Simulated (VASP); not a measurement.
# SiC (P4/nmm) in VASP: relaxation of cell and atoms with PBE

Aim: the relaxation of cell and atoms of SiC with PBE.

Program: VASP 6.6.1. These are calculated values, not measurements. Logs are shortened: lines on timing, memory, paths and dates and some standing lists are left out, and cuts for length are marked.

### Step 1. The cell of the first run

Symmetry: P4/nmm, No. 129, tetragonal system. Conventional cell: a = 3.219 Å, b = 3.219 Å, c = 4.068 Å, α = 90.00°, β = 90.00°, γ = 90.00°. Within 2.5 Å of Si (site symmetry 4mm) lie 4 C at 1.87 Å. Within 2.5 Å of C (site symmetry -4m2) lie 4 Si at 1.87 Å and 4 C at 2.28 Å.

### Step 2. Relaxation of cell and atoms, PBE

INCAR

```
  PREC = Accurate
  ENCUT = 1300
  EDIFF = 1E-7
  ISMEAR = 0
  SIGMA = 0.1
  LREAL = F
  LASPH = T
  NELM = 120
  ALGO = Normal
  ISIF = 3
  LWAVE = F
  LCHARG = F
  GGA = PE
  IBRION = 2
  NSW = 90
  EDIFFG = -0.04
  GGA_COMPAT = F
  NELMIN = 4
```

KPOINTS

```
regular mesh
0
Gamma
  6 6 4
```

POSCAR

```
SiC
1.0
    3.2192064630      0.0000000000      0.0000000000
    0.0000000000      3.2192064630      0.0000000000
    0.0000000000      0.0000000000      4.0677472970
Si C
2 2
Direct
    0.0000000000      0.5000000000      0.2351000000
    0.5000000000      0.0000000000      0.7649000000
    0.0000000000      0.0000000000      0.0000000000
    0.5000000000      0.5000000000      0.0000000000
```

Potentials or basis: VASP PAW PBE potentials, release 64 (Si, C_h).

Command:

```bash
cat potpaw_PBE.64/Si/POTCAR potpaw_PBE.64/C_h/POTCAR > POTCAR
mpirun -np 1 vasp_std > vasp.out
```

OUTCAR:

```text
PREC = Accurate
   ENCUT = 1300
   EDIFF = 1E-7
   ISMEAR = 0
   LREAL = F
   LASPH = T
   NELM = 120
   ISIF = 3
   GGA = PE
   IBRION = 2
   NSW = 90
   EDIFFG = -0.04
   NELMIN = 4

 ion  position               nearest neighbor table
   1  0.000  0.500  0.235-   3 1.87   4 1.87   3 1.87   4 1.87   2 2.97   2 2.97   2 2.97   2 2.97
                             2 3.13   2 3.13   2 3.13   2 3.13
   2  0.500  0.000  0.765-   3 1.87   4 1.87   4 1.87   3 1.87   1 2.97   1 2.97   1 2.97   1 2.97
                             1 3.13   1 3.13   1 3.13   1 3.13
   3  0.000  0.000  0.000-   1 1.87   2 1.87   1 1.87   2 1.87
   4  0.500  0.500  0.000-   1 1.87   2 1.87   2 1.87   1 1.87

  LATTYP: Found a simple tetragonal cell.
 ALAT       =     3.2192064630
 C/A-ratio  =     1.2635869565

  Lattice vectors:

 A1 = (   3.2192064630,   0.0000000000,   0.0000000000)
 A2 = (   0.0000000000,   3.2192064630,   0.0000000000)
 A3 = (   0.0000000000,   0.0000000000,   4.0677472970)

Analysis of symmetry for initial positions (statically):
=====================================================================
 Subroutine PRICEL returns:
 Original cell was already a primitive cell.

 Routine SETGRP: Setting up the symmetry group for a
 simple tetragonal supercell.

 Subroutine GETGRP returns: Found 16 space group operations
 (whereof  8 operations were pure point group operations)
 out of a pool of 16 trial point group operations.

The static configuration has the point symmetry D_2d.
 The point group associated with its full space group is D_4h.

Analysis of symmetry for dynamics (positions and initial velocities):
=====================================================================
 Subroutine PRICEL returns:
 Original cell was already a primitive cell.

 Routine SETGRP: Setting up the symmetry group for a
 simple tetragonal supercell.

 Subroutine GETGRP returns: Found 16 space group operations
 (whereof  8 operations were pure point group operations)
 out of a pool of 16 trial point group operations.

The dynamic configuration has the point symmetry D_2d.
 The point group associated with its full space group is D_4h.

 Subroutine INISYM returns: Found 16 space group operations
 (whereof  8 operations are pure point group operations),
 and found     1 'primitive' translations

----------------------------------------------------------------------------------------

                                     Primitive cell

  volume of cell :      42.1552

  direct lattice vectors                    reciprocal lattice vectors
     3.219206463  0.000000000  0.000000000     0.310635559  0.000000000  0.000000000
     0.000000000  3.219206463  0.000000000     0.000000000  0.310635559  0.000000000
     0.000000000  0.000000000  4.067747297     0.000000000  0.000000000  0.245836314

  length of vectors
     3.219206463  3.219206463  4.067747297     0.310635559  0.310635559  0.245836314

  position of ions in fractional coordinates (direct lattice)
     0.000000000  0.500000000  0.235100000
     0.500000000  0.000000000  0.764900000
     0.000000000  0.000000000  0.000000000
     0.500000000  0.500000000  0.000000000

  ion indices of the primitive-cell ions
   primitive index   ion index
                 1           1
                 2           2
                 3           3
                 4           4

----------------------------------------------------------------------------------------

 KPOINTS: regular mesh

Automatic generation of k-mesh.
 Grid dimensions read from file:
 generate k-points for:    6    6    4

 Generating k-lattice:

  Cartesian coordinates                     Fractional coordinates (reciprocal lattice)
     0.051772593  0.000000000  0.000000000     0.166666667  0.000000000  0.000000000
     0.000000000  0.051772593  0.000000000     0.000000000  0.166666667  0.000000000
     0.000000000  0.000000000  0.061459078     0.000000000  0.000000000  0.250000000

  Length of vectors
     0.051772593  0.051772593  0.061459078

  Shift w.r.t. Gamma in fractional coordinates (k-lattice)
     0.000000000  0.000000000  0.000000000

 Subroutine IBZKPT returns following result:
 ===========================================

 Found     30 irreducible k-points:

 Following reciprocal coordinates:
            Coordinates               Weight
  0.000000  0.000000  0.000000      1.000000
  0.166667  0.000000  0.000000      4.000000
  0.333333  0.000000  0.000000      4.000000
  0.500000  0.000000  0.000000      2.000000
  0.166667  0.166667  0.000000      4.000000
  0.333333  0.166667  0.000000      8.000000
[... 16 lines left out ...]
  0.333333  0.000000  0.500000      4.000000
  0.500000  0.000000  0.500000      2.000000
 [... further k-points ...]
   k-points           NKPTS =     30   k-points in BZ     NKDIM =     30   number of bands    NBANDS=     12
   number of dos      NEDOS =    301   number of ions     NIONS =      4
   total plane-waves  NPLWV =  76800
   dimension x,y,z NGX =    40 NGY =   40 NGZ =   48
   dimension x,y,z NGXF=    80 NGYF=   80 NGZF=   96
   ions per type =               2   2
   NGX,Y,Z   is equivalent  to a cutoff of  20.66, 20.66, 19.62 a.u.
   NGXF,Y,Z  is equivalent  to a cutoff of  41.31, 41.31, 39.23 a.u.
 SYSTEM =  unknown system
   PREC   = accura    normal or accurate (medium, high low for compatibility)
   ISTART =      0    job   : 0-new  1-cont  2-samecut
   ICHARG =      2    charge: 1-file 2-atom 10-const
   ISPIN  =      1    spin polarized calculation?
   LNONCOLLINEAR =      F non collinear calculations
   LSORBIT =      F    spin-orbit coupling
   LASPH  =      T    aspherical Exc in radial PAW
   ENCUT  = 1300.0 eV  95.55 Ry    9.77 a.u.   9.46  9.46 11.96*2*pi/ulx,y,z
   NELM   =    120;   NELMIN=  4; NELMDL= -5     # of ELM steps
   EDIFF  = 0.1E-06   stopping-criterion for ELM
   LREAL  =      F    real-space projection
   EDIFFG = -.4E-01   stopping-criterion for IOM
   NSW    =     90    number of steps for IOM
   IBRION =      2    ionic relax: 0-MD 1-quasi-New 2-CG
   NFREE  =      1    steps in history (QN), initial steepest desc. (CG)
   ISIF   =      3    stress and relaxation
   ISYM   =      2    0-nonsym 1-usesym 2-fastsym
   POTIM  = 0.5000    time-step for ionic-motion
   TEBEG  =    0.0;   TEEND  =   0.0 temperature during run
   PSTRESS=    0.0 pullay stress
   NELECT =      16.0000    total number of electrons
   NUPDOWN=      -1.0000    fix difference up-down
   EMIN   =  10.00;   EMAX   =-10.00  energy-range for DOS
   EFERMI =   0.00;   METHOD = LEGACY
   ISMEAR =     0;   SIGMA  =   0.10  broadening in eV -4-tet -1-fermi 0-gaus
   EFERMI_NEDOS =   21; number of points for ismear=-14 and -15
   IALGO  =     38    algorithm
   IMIX   =      4    mixing-type and parameters
     AMIX     =   0.40;   BMIX     =  1.00
     AMIX_MAG =   1.60;   BMIX_MAG =  1.00
  volume/ion in A,a.u.               =      10.54        71.12
  Fermi-wavevector in a.u.,A,eV,Ry     =   1.185307  2.239906 19.115551  1.404953
  Thomas-Fermi vector in A             =   2.321504
   LORBIT       =      0    0 simple, 1 ext, 2 COOP (PROOUT), +10 PAW based schemes
   GGA     = PE    functional components
   LHFCALC =     F    Hartree Fock is set to
   AEXX    =    0.0000 exact exchange contribution
   IVDW    =     0    specifies the selected vdW correction
   LEPSILON=     F    determine dielectric tensor
   LRPA    =     F    only Hartree local field effects (RPA)
 conjugate gradient relaxation of ions
 non-spin polarized calculation
 Gauss-broadening in eV      SIGMA  =   0.10
  energy-cutoff  :     1300.00
  volume of cell :       42.16
 maximum number of plane-waves:      4522
 NGX is ok and might be reduce to    40

--------------------------------------- Ionic step        1  -------------------------------------------

 number of electron      16.0000000 magnetization

 Free energy of the ion-electron system (eV)
  ---------------------------------------------------
  ext. energy  EPLUGINS =         0.00000000
  ---------------------------------------------------
  free energy    TOTEN  =       -22.97523638 eV

  energy without entropy =      -22.96735200  energy(sigma->0) =      -22.97129419

------------------------ aborting loop because EDIFF is reached ----------------------------------------

  FORCE on cell =-STRESS in cart. coord.  units (eV):
  Direction    XX          YY          ZZ          XY          YZ          ZX
  --------------------------------------------------------------------------------------
  -------------------------------------------------------------------------------------
  Total        9.5155293      9.5155293      7.3944713      0.0000000      0.0000000      0.0000000
  in kB      361.6528634    361.6528634    281.0386710      0.0000000      0.0000000      0.0000000
  external PRESSURE =     334.7814659 kB  Pullay stress =       0.0000000 kB
[... 95 lines left out ...]
  FREE ENERGIE OF THE ION-ELECTRON SYSTEM (eV)
  ---------------------------------------------------
  free  energy   TOTEN  =       -23.7349321462 eV

  energy  without entropy=      -23.7235573893  energy(sigma->0) =      -23.72924477

[... ionic steps 4 to 16 ...]

--------------------------------------- Ionic step       17  -------------------------------------------

 number of electron      16.0000000 magnetization

------------------------ aborting loop because EDIFF is reached ----------------------------------------
[... 71 lines left out ...]
--------------------------------------- Ionic step       19  -------------------------------------------

 number of electron      16.0000000 magnetization

 Free energy of the ion-electron system (eV)
  ---------------------------------------------------
  ext. energy  EPLUGINS =         0.00000000
  ---------------------------------------------------
  free energy    TOTEN  =       -23.79598570 eV

  energy without entropy =      -23.78722974  energy(sigma->0) =      -23.79160772

 E-fermi :   7.9139     XC(G=0): -11.0429

 val. band max:        7.8425942768   @ k =   0.3333   0.3333   0.0000
 cond. band min:       7.9566499152   @ k =   0.3333   0.1667   0.5000
 fundamental gap:      0.1140556384
 Fermi energy:         7.9139381509

 k-point     1 :       0.0000    0.0000    0.0000
  band No.  band energies     occupation
      1      -8.5605      2.00000
      2      -0.3775      2.00000
      3       1.3673      2.00000
      4       1.6436      2.00000
      5       2.3454      2.00000
      6       2.3454      2.00000
      7       7.6276      1.99995
      8       9.8891      0.00000
      9       9.8891      0.00000
     10      10.2806      0.00000
     11      13.0905      0.00000
     12      13.4429      0.00000
[... 331 lines left out ...]
 k-point    24 :       0.5000    0.0000    0.5000
  band No.  band energies     occupation
      1      -5.3948      2.00000
      2      -5.3948      2.00000
      3       0.5285      2.00000
      4       0.5285      2.00000
      5       5.2585      2.00000
      6       5.2585      2.00000
      7       6.7513      2.00000
      8       6.7513      2.00000
      9       8.6194      0.00000
     10       8.6194      0.00000
     11      13.9408      0.00000
     12      13.9408      0.00000

 [... further k-points ...]
[... 5 lines left out ...]
  --------------------------------------------------------------------------------------
  -------------------------------------------------------------------------------------
  Total        0.0796758      0.0796758     -0.1457176      0.0000000      0.0000000      0.0000000
  in kB        2.7384252      2.7384252     -5.0082562      0.0000000      0.0000000      0.0000000
  external PRESSURE =       0.1561981 kB  Pullay stress =       0.0000000 kB
[... 19 lines left out ...]
  FREE ENERGIE OF THE ION-ELECTRON SYSTEM (eV)
  ---------------------------------------------------
  free  energy   TOTEN  =       -23.7959857014 eV

  energy  without entropy=      -23.7872297434  energy(sigma->0) =      -23.79160772

 reached required accuracy - stopping structural energy minimisation
```

Wall time 5.3 min (1 thread of Intel Xeon 6975P-C (Granite Rapids), shared host); peak memory 0.29 GiB.

Results:

```
Free energy                           : -23.7960 eV
Relaxed volume                        : 11.65 Å³/atom
Relaxed cell                          : a = 3.248 Å, b = 3.248 Å, c = 4.419 Å, α = 90.00°, β = 90.00°, γ = 90.00°
Space group after relaxing (to 0.1 Å) : P4/nmm (No. 129)
Energy gained by relaxing             : 205.2 meV/atom
Ionic steps                           : 19
Pressure after relaxing               : 0.0 GPa
Largest force after relaxing          : 0.024 eV/Å
Band gap on the k mesh                : zero (bands 8 and 9 overlap by 3.03 eV)
```

Forces on the atoms (eV/Å):
```
Si   0.000  0.000  0.024
Si   0.000  0.000 -0.024
C    0.000  0.000  0.000
C    0.000  0.000  0.000
```

The path:
| step | energy change (eV) | largest force (eV/Å) | pressure (GPa) | volume (Å³) |
| --- | --- | --- | --- | --- |
| 1 | 0.0000 | 3.0429 | 33.48 | 42.16 |
| 2 | 0.0793 | 2.1846 | -19.31 | 57.06 |
| 3 | -0.7597 | 0.0692 | -1.22 | 48.50 |
| 4 | -0.7608 | 0.1409 | -0.45 | 48.28 |
| 5 | -0.7608 | 0.1832 | 0.02 | 48.15 |
| 6 | -0.7834 | 0.1891 | -0.45 | 48.14 |
| 7 | -0.7958 | 0.0477 | -0.85 | 48.11 |
| 8 | -0.7987 | 0.0230 | -1.11 | 48.10 |
| 9 | -0.8033 | 0.0141 | -1.50 | 48.07 |
| 10 | -0.8040 | 0.0072 | -1.68 | 48.06 |
| 11 | -0.8100 | 0.4077 | 1.20 | 46.87 |
| 12 | -0.8101 | 0.3779 | 0.95 | 46.97 |
| 13 | -0.8133 | 0.3922 | 1.36 | 46.68 |
| 14 | -0.8113 | 0.2953 | 2.86 | 45.81 |
| 15 | -0.8150 | 0.3309 | 1.98 | 46.31 |
| 16 | -0.8188 | 0.1938 | 1.16 | 46.44 |
| 17 | -0.8206 | 0.0219 | 0.01 | 46.62 |
| 18 | -0.8206 | 0.0273 | 0.05 | 46.61 |
| 19 | -0.8207 | 0.0240 | 0.02 | 46.62 |

Final structure:
```
Si C
1.0
     3.24797    0.00000    0.00000
     0.00000    3.24797    0.00000
     0.00000    0.00000    4.41887
Si C
2 2
Direct
  0.00000 0.50000 0.26462
  0.50000 0.00000 0.73538
  0.00000 0.00000 0.00000
  0.50000 0.50000 0.00000
```

Caveat: the k points lie up to 0.36 Å⁻¹ apart in the final cell, too coarse for converged energies and pressures of a metal.

The gap in the log of VASP goes by the Fermi energy; the results here count the filled bands.